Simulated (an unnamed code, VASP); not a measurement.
One calculation of LiZn12, two programs

```
CELL_PARAMETERS angstrom
5.32000 0.00000 0.00000
-3.99000 6.91088 0.00000
0.00000 0.00000 4.93696
ATOMIC_POSITIONS crystal
Zn 0.91177 0.00559 0.94679
Zn 0.14729 0.15901 0.40774
Zn 0.97970 0.39571 0.09268
Zn 0.21535 0.54928 0.55387
Zn 0.83091 0.62816 0.78378
Zn 0.29708 0.92915 0.71706
Zn 0.52131 0.08387 0.17067
Zn 0.75779 0.23601 0.63145
Zn 0.37229 0.31765 0.86927
Zn 0.60687 0.47035 0.33111
Zn 0.44757 0.69635 0.02464
Zn 0.67842 0.85814 0.47640
Li 0.06332 0.77716 0.25102
```

Alike in both runs: functional PBE; k mesh 2 × 2 × 2; occupations fermi-dirac, width 0.05 eV; no spin polarisation.

The unnamed code relaxed the structure, and its values are those at the end. VASP's run is a single point on that final structure, the one shown.

```csv
,VASP,unnamed code
version,VASP 6.6.1,unnamed code
potentials or method,"VASP PAW PBE potentials, release 64 (Zn, Li_sv)","scalar-relativistic, plane waves, PAW"
plane-wave cutoff (eV),520,420
valence electrons in the cell,147,147
```

```csv
,VASP,unnamed code,unnamed code less VASP
rms of the force components (eV/Å),0.024,0.023,-0.0010
```

The k mesh is coarse, so the values compare programs but aren't converged. Noted on VASP's run: the cutoff is under 1.25 times that of the potentials, so the pressure is a little rough.

Cost of the runs:

|  | unnamed code | VASP |
| --- | --- | --- |
| wall time | 102 s | not given |
| run on | 1 thread | 1 MPI rank |
| processor | Intel Xeon Platinum 8488C (Sapphire Rapids) | AMD EPYC 7R13 (Zen 3) |
| GPUs | none | 1 NVIDIA H100 GPU |
| launch command | `dft run input.yaml --threads 1 --pin off --max-ram 3072MiB --backend cpu --events-out ev --progress --plain --runs-dir out` | `mpirun -np 1 vasp_std > vasp.out` |

Each run was timed once on a host shared with other jobs, which can slow it. The unnamed code's time covers its whole relaxation, of 20 steps. The unnamed code was a development build. These times show the scale of the cost.
